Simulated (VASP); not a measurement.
# MgSn7O15 (a cell with a defect) in VASP: single point with PBE

Aim: the single point of MgSn7O15 (a cell with a defect) with PBE.

All numbers are computed with VASP 6.6.1; they aren't measurements. Logs are shortened: lines on timing, memory, paths and dates and some standing lists are left out, and cuts for length are marked.

**1. The cell of the first run**

The cell holds a defect, 23 atoms: a = 6.827 Å, b = 6.827 Å, c = 6.476 Å, α = 90.00°, β = 90.00°, γ = 90.00°.

**2. Single point, PBE**

INCAR

```
PREC = Accurate
ENCUT = 520
EDIFF = 1E-6
ISMEAR = -1
SIGMA = 0.01
LREAL = F
LASPH = T
NELM = 120
ALGO = Normal
ISIF = 2
LWAVE = F
LCHARG = F
GGA = PE
NBANDS = 112
GGA_COMPAT = F
```

KPOINTS

```
Automatic mesh
0
Gamma
  1 1 1
  0.25 0.25 0.25
```

POSCAR

```
MgSn7O15
1.0
    4.8274600300      4.8274600300      0.0000000000
   -4.8274600300      4.8274600300      0.0000000000
    0.0000000000      0.0000000000      6.4759066800
Sn O Mg
7 15 1
Direct
   -0.0350383015      0.4937712555      0.2332396180
    0.5167962002      0.0037705128      0.2507475911
    0.0012103673      0.0005485286      0.0004624835
    0.5048782351      0.5026124473     -0.0000362884
    0.0456770224      0.4943019694      0.7749935643
    0.4913951613      0.0035033951      0.7513766397
    0.0038099746     -0.0105379433      0.5010637368
   -0.0174572134      0.8013526732      0.2447677334
    0.5405109486      0.3145157061      0.2568207175
   -0.0152998677      0.1920729523      0.2544077735
    0.5276641307      0.6945349064      0.2520689504
    0.3058049141      0.0084692571      0.0125502117
    0.8106624344      0.4974977493     -0.0311031350
    0.1988064104      0.4904734550      0.0349421342
    0.6979131840      0.0046598004     -0.0102240510
    0.0151013161      0.8012828643      0.7573239150
    0.4761846780      0.3131424166      0.7455454871
    0.0102025702      0.1936762799      0.7478395288
    0.4752153277      0.6945913543      0.7498747650
    0.3066266713      0.0042668401      0.4900337755
    0.1135052381      0.5189186414      0.4886097278
    0.6999016002     -0.0062167268      0.5118600628
    0.4670870367      0.5071741630      0.4960485317
```

Potentials or basis: VASP PAW PBE potentials, release 64 (Sn_d, O, Mg).

On the command line:

```console
cat potpaw_PBE.64/Sn_d/POTCAR potpaw_PBE.64/O/POTCAR potpaw_PBE.64/Mg/POTCAR > POTCAR
mpirun -np 1 vasp_std > vasp.out
```

OUTCAR:

```text
PREC = Accurate
   ENCUT = 520
   EDIFF = 1E-6
   ISMEAR = -1
   LREAL = F
   LASPH = T
   NELM = 120
   ISIF = 2
   GGA = PE

 ion  position               nearest neighbor table
   1  0.965  0.494  0.233-  21 1.95  13 2.01  14 2.05  10 2.07   8 2.10   5 3.02   4 3.49   5 3.55
                             3 3.70
   2  0.517  0.004  0.251-  15 2.09  22 2.10  12 2.11  20 2.11  11 2.11   9 2.13   6 3.24   6 3.25
                             3 3.68   7 3.70
   3  0.001  0.001  0.000-  15 2.07  12 2.08  16 2.08   8 2.09  18 2.10  10 2.10   7 3.23   7 3.24
                             2 3.68   5 3.69   1 3.70   6 3.72
   4  0.505  0.503  1.000-  19 2.09  13 2.10  11 2.10  14 2.10  17 2.10   9 2.12  23 3.22  23 3.27
                             5 3.46   1 3.49
   5  0.046  0.494  0.775-  21 1.92  14 1.98  13 2.04  18 2.07  16 2.11   1 3.02  23 3.40   4 3.46
                             1 3.55   3 3.69
   6  0.491  0.004  0.751-  15 2.09  22 2.11  20 2.11  19 2.11  12 2.11  17 2.12   2 3.24   2 3.25
                             7 3.70   3 3.72
   7  0.004  0.989  0.501-  20 2.07  22 2.08  16 2.10   8 2.10  10 2.12  18 2.12   3 3.23   3 3.24
                             2 3.70   6 3.70
   8  0.983  0.801  0.245-   3 2.09   7 2.10   1 2.10
   9  0.541  0.315  0.257-  23 2.09   4 2.12   2 2.13
  10  0.985  0.192  0.254-   1 2.07   3 2.10   7 2.12
  11  0.528  0.695  0.252-  23 2.07   4 2.10   2 2.11
  12  0.306  0.008  0.013-   3 2.08   2 2.11   6 2.11
  13  0.811  0.497  0.969-   1 2.01   5 2.04   4 2.10
  14  0.199  0.490  0.035-   5 1.98   1 2.05   4 2.10
  15  0.698  0.005  0.990-   3 2.07   6 2.09   2 2.09
  16  0.015  0.801  0.757-   3 2.08   7 2.10   5 2.11
  17  0.476  0.313  0.746-  23 2.09   4 2.10   6 2.12
  18  0.010  0.194  0.748-   5 2.07   3 2.10   7 2.12
  19  0.475  0.695  0.750-  23 2.08   4 2.09   6 2.11
  20  0.307  0.004  0.490-   7 2.07   6 2.11   2 2.11
  21  0.114  0.519  0.489-   5 1.92   1 1.95  23 2.42
  22  0.700  0.994  0.512-   7 2.08   2 2.10   6 2.11
  23  0.467  0.507  0.496-  11 2.07  19 2.08  17 2.09   9 2.09  21 2.42   4 3.22   4 3.27   5 3.40

  LATTYP: Found a simple tetragonal cell.
 ALAT       =     6.8270594462
 C/A-ratio  =     0.9485645659

  Lattice vectors:

 A1 = (   4.8274600300,   4.8274600300,   0.0000000000)
 A2 = (  -4.8274600300,   4.8274600300,   0.0000000000)
 A3 = (   0.0000000000,   0.0000000000,   6.4759066800)

Analysis of symmetry for initial positions (statically):
=====================================================================
 Subroutine PRICEL returns:
 Original cell was already a primitive cell.

 Routine SETGRP: Setting up the symmetry group for a
 simple tetragonal supercell.

 Subroutine GETGRP returns: Found  1 space group operations
 (whereof  1 operations were pure point group operations)
 out of a pool of 16 trial point group operations.

The static configuration has the point symmetry C_1 .

Analysis of symmetry for dynamics (positions and initial velocities):
=====================================================================
 Subroutine PRICEL returns:
 Original cell was already a primitive cell.

 Routine SETGRP: Setting up the symmetry group for a
 simple tetragonal supercell.

 Subroutine GETGRP returns: Found  1 space group operations
 (whereof  1 operations were pure point group operations)
 out of a pool of 16 trial point group operations.

The dynamic configuration has the point symmetry C_1 .

 Subroutine INISYM returns: Found  1 space group operations
 (whereof  1 operations are pure point group operations),
 and found     1 'primitive' translations

----------------------------------------------------------------------------------------

                                     Primitive cell

  volume of cell :     301.8339

  direct lattice vectors                    reciprocal lattice vectors
     4.827460030  4.827460030  0.000000000     0.103574136  0.103574136  0.000000000
    -4.827460030  4.827460030  0.000000000    -0.103574136  0.103574136  0.000000000
     0.000000000  0.000000000  6.475906680     0.000000000  0.000000000  0.154418532

  length of vectors
     6.827059446  6.827059446  6.475906680     0.146475947  0.146475947  0.154418532

  position of ions in fractional coordinates (direct lattice)
     0.964961698  0.493771256  0.233239618
     0.516796200  0.003770513  0.250747591
     0.001210367  0.000548529  0.000462484
     0.504878235  0.502612447  0.999963712
     0.045677022  0.494301969  0.774993564
     0.491395161  0.003503395  0.751376640
[... 15 lines left out ...]
     0.699901600  0.993783273  0.511860063
     0.467087037  0.507174163  0.496048532

  ion indices of the primitive-cell ions
   primitive index   ion index
                 1           1
                 2           2
                 3           3
                 4           4
                 5           5
                 6           6
[... 15 lines left out ...]
                22          22
                23          23

----------------------------------------------------------------------------------------

 KPOINTS: Automatic mesh

Automatic generation of k-mesh.
 Grid dimensions read from file:
 generate k-points for:    1    1    1

 Generating k-lattice:

  Cartesian coordinates                     Fractional coordinates (reciprocal lattice)
     0.103574136  0.103574136  0.000000000     1.000000000  0.000000000  0.000000000
    -0.103574136  0.103574136  0.000000000     0.000000000  1.000000000  0.000000000
     0.000000000  0.000000000  0.154418532     0.000000000  0.000000000  1.000000000

  Length of vectors
     0.146475947  0.146475947  0.154418532

  Shift w.r.t. Gamma in fractional coordinates (k-lattice)
     0.250000000  0.250000000  0.250000000

 Subroutine IBZKPT returns following result:
 ===========================================

 Found      4 irreducible k-points:

 Following reciprocal coordinates:
            Coordinates               Weight
  0.250000  0.250000  0.250000      2.000000
 -0.250000  0.250000  0.250000      2.000000
 -0.250000 -0.250000  0.250000      2.000000
  0.250000 -0.250000  0.250000      2.000000
   k-points           NKPTS =      4   k-points in BZ     NKDIM =      4   number of bands    NBANDS=    112
   number of dos      NEDOS =    301   number of ions     NIONS =     23
   total plane-waves  NPLWV = 139968
   dimension x,y,z NGX =    54 NGY =   54 NGZ =   48
   dimension x,y,z NGXF=   108 NGYF=  108 NGZF=   96
   ions per type =               7  15   1
   NGX,Y,Z   is equivalent  to a cutoff of  13.15, 13.15, 12.32 a.u.
   NGXF,Y,Z  is equivalent  to a cutoff of  26.30, 26.30, 24.64 a.u.
 SYSTEM =  unknown system
   PREC   = accura    normal or accurate (medium, high low for compatibility)
   ISTART =      0    job   : 0-new  1-cont  2-samecut
   ICHARG =      2    charge: 1-file 2-atom 10-const
   ISPIN  =      1    spin polarized calculation?
   LNONCOLLINEAR =      F non collinear calculations
   LSORBIT =      F    spin-orbit coupling
   LASPH  =      T    aspherical Exc in radial PAW
   ENCUT  =  520.0 eV  38.22 Ry    6.18 a.u.  12.69 12.69 12.04*2*pi/ulx,y,z
   NELM   =    120;   NELMIN=  2; NELMDL= -5     # of ELM steps
   EDIFF  = 0.1E-05   stopping-criterion for ELM
   LREAL  =      F    real-space projection
   EDIFFG = 0.1E-04   stopping-criterion for IOM
   NSW    =      0    number of steps for IOM
   IBRION =     -1    ionic relax: 0-MD 1-quasi-New 2-CG
   NFREE  =      0    steps in history (QN), initial steepest desc. (CG)
   ISIF   =      2    stress and relaxation
   ISYM   =      2    0-nonsym 1-usesym 2-fastsym
   POTIM  = 0.5000    time-step for ionic-motion
   TEBEG  =    0.0;   TEEND  =   0.0 temperature during run
   PSTRESS=    0.0 pullay stress
   NELECT =     190.0000    total number of electrons
   NUPDOWN=      -1.0000    fix difference up-down
   EMIN   =  10.00;   EMAX   =-10.00  energy-range for DOS
   EFERMI =   0.00;   METHOD = LEGACY
   ISMEAR =    -1;   SIGMA  =   0.01  broadening in eV -4-tet -1-fermi 0-gaus
   EFERMI_NEDOS =   21; number of points for ismear=-14 and -15
   IALGO  =     38    algorithm
   IMIX   =      4    mixing-type and parameters
     AMIX     =   0.40;   BMIX     =  1.00
     AMIX_MAG =   1.60;   BMIX_MAG =  1.00
  volume/ion in A,a.u.               =      13.12        88.56
  Fermi-wavevector in a.u.,A,eV,Ry     =   1.403040  2.651361 26.783357  1.968521
  Thomas-Fermi vector in A             =   2.525742
   LORBIT       =      0    0 simple, 1 ext, 2 COOP (PROOUT), +10 PAW based schemes
   GGA     = PE    functional components
   LHFCALC =     F    Hartree Fock is set to
   AEXX    =    0.0000 exact exchange contribution
   IVDW    =     0    specifies the selected vdW correction
   LEPSILON=     F    determine dielectric tensor
   LRPA    =     F    only Hartree local field effects (RPA)
 non-spin polarized calculation
  energy-cutoff  :      520.00
  volume of cell :      301.83
 maximum number of plane-waves:      8114
 NGX is ok and might be reduce to    50
   NGX = 25   NGY = 25   NGZ = 25

 number of electron     190.0000010 magnetization

 Free energy of the ion-electron system (eV)
  ---------------------------------------------------
  ext. energy  EPLUGINS =         0.00000000
  ---------------------------------------------------
  free energy    TOTEN  =      -139.68845544 eV

  energy without entropy =     -139.68845544  energy(sigma->0) =     -139.68845544

 E-fermi :   4.9474     XC(G=0): -10.5764

 val. band max:        4.6734250730   @ k =   0.2500  -0.2500   0.2500
 cond. band min:       6.7489420891   @ k =  -0.2500   0.2500   0.2500
 fundamental gap:      2.0755170161
 Fermi energy:         4.9474207487

 k-point     1 :       0.2500    0.2500    0.2500
  band No.  band energies     occupation
      1     -16.9567      2.00000
      2     -16.6872      2.00000
      3     -16.4162      2.00000
      4     -16.2804      2.00000
      5     -16.1449      2.00000
      6     -16.0376      2.00000
[... 99 lines left out ...]
    106      12.1974      0.00000
    107      12.6488      0.00000

 k-point     2 :      -0.2500    0.2500    0.2500
  band No.  band energies     occupation
      1     -16.9721      2.00000
      2     -16.6556      2.00000
      3     -16.4180      2.00000
      4     -16.2933      2.00000
      5     -16.1445      2.00000
      6     -16.0368      2.00000
[... 99 lines left out ...]
    106      12.1414      0.00000
    107      12.4620      0.00000

 k-point     3 :      -0.2500   -0.2500    0.2500
  band No.  band energies     occupation
      1     -16.9723      2.00000
      2     -16.6553      2.00000
      3     -16.4186      2.00000
      4     -16.2929      2.00000
      5     -16.1447      2.00000
      6     -16.0358      2.00000
[... 99 lines left out ...]
    106      12.1533      0.00000
    107      12.4253      0.00000

 k-point     4 :       0.2500   -0.2500    0.2500
  band No.  band energies     occupation
      1     -16.9568      2.00000
      2     -16.6872      2.00000
      3     -16.4169      2.00000
      4     -16.2796      2.00000
      5     -16.1452      2.00000
      6     -16.0368      2.00000
[... 99 lines left out ...]
    106      12.1922      0.00000
    107      12.6231      0.00000
 [bands above 107 left out]

------------------------ aborting loop because EDIFF is reached ----------------------------------------

  FORCE on cell =-STRESS in cart. coord.  units (eV):
  Direction    XX          YY          ZZ          XY          YZ          ZX
  --------------------------------------------------------------------------------------
  -------------------------------------------------------------------------------------
  Total       -3.3443800     -3.7172129      7.8747679      6.0447591     -0.3807928     -0.3022172
  in kB      -17.7524478    -19.7314982     41.8003958     32.0864470     -2.0213028     -1.6042124
  external PRESSURE =       1.4388166 kB  Pullay stress =       0.0000000 kB

 VOLUME and BASIS-vectors are now :
 -----------------------------------------------------------------------------
  energy-cutoff  :      520.00
  volume of cell :      301.83
      direct lattice vectors                 reciprocal lattice vectors
     4.827460030  4.827460030  0.000000000     0.103574136  0.103574136  0.000000000
    -4.827460030  4.827460030  0.000000000    -0.103574136  0.103574136  0.000000000
     0.000000000  0.000000000  6.475906680     0.000000000  0.000000000  0.154418532

 POSITION                                       TOTAL-FORCE (eV/Angst)
 -----------------------------------------------------------------------------------
      2.27465      7.04198      1.51044         0.017344      0.115883      0.092199
      2.47661      2.51301      1.62382        -0.033168     -0.036950     -0.003460
      0.00319      0.00849      0.00299        -0.025880     -0.025164     -0.022433
      0.01094      4.86362      6.47567        -0.009870     -0.011462     -0.038010
     -2.16572      2.60673      5.01879        -0.143504     -0.061373     -0.043721
      2.35528      2.38910      4.86585        -0.007953      0.008099      0.009597
[... 15 lines left out ...]
     -1.41870      8.17620      3.31476        -0.059915      0.032421     -0.030813
     -0.19352      4.70321      3.21236        -0.280108     -0.304901     -0.022187
 -----------------------------------------------------------------------------------
    total drift:                               -0.000910     -0.002361     -0.000848

  FREE ENERGIE OF THE ION-ELECTRON SYSTEM (eV)
  ---------------------------------------------------
  free  energy   TOTEN  =      -139.6884554351 eV

  energy  without entropy=     -139.6884554351  energy(sigma->0) =     -139.68845544
```

It took 4 min on 1 thread of Intel Xeon 8259CL, shared host; peak memory 0.4 GiB.

What came out:

| Quantity | Value |
| --- | --- |
| Free energy | -139.6885 eV |
| Pressure | 0.1 GPa |
| Largest force | 1.182 eV/Å |
| Band gap on the k mesh | 2.08 eV |

Forces in eV/Å, atoms in the order of the input:
```
Sn   0.017  0.116  0.092
Sn  -0.033 -0.037 -0.003
Sn  -0.026 -0.025 -0.022
Sn  -0.010 -0.011 -0.038
Sn  -0.144 -0.061 -0.044
Sn  -0.008  0.008  0.010
Sn  -0.082  0.055  0.036
O   -0.037 -0.053  0.098
O   -0.073 -0.054  0.079
O   -0.073 -0.003  0.013
O    0.004 -0.056  0.060
O   -0.046 -0.092  0.000
O   -0.003 -0.012  0.110
O   -0.028  0.035 -0.103
O    0.003 -0.010  0.027
O   -0.075 -0.110 -0.066
O    0.034  0.002 -0.016
O   -0.082 -0.024 -0.003
O    0.018  0.019 -0.046
O    0.008 -0.069  0.016
O    0.974  0.654 -0.147
O   -0.060  0.032 -0.031
Mg  -0.280 -0.305 -0.022
```

Stress tensor (GPa, compression positive):
```
-1.78  3.21 -0.16
 3.21 -1.97 -0.20
-0.16 -0.20  4.18
```

Caveat: spin-orbit coupling is left out, which moves the levels of the heavy elements.
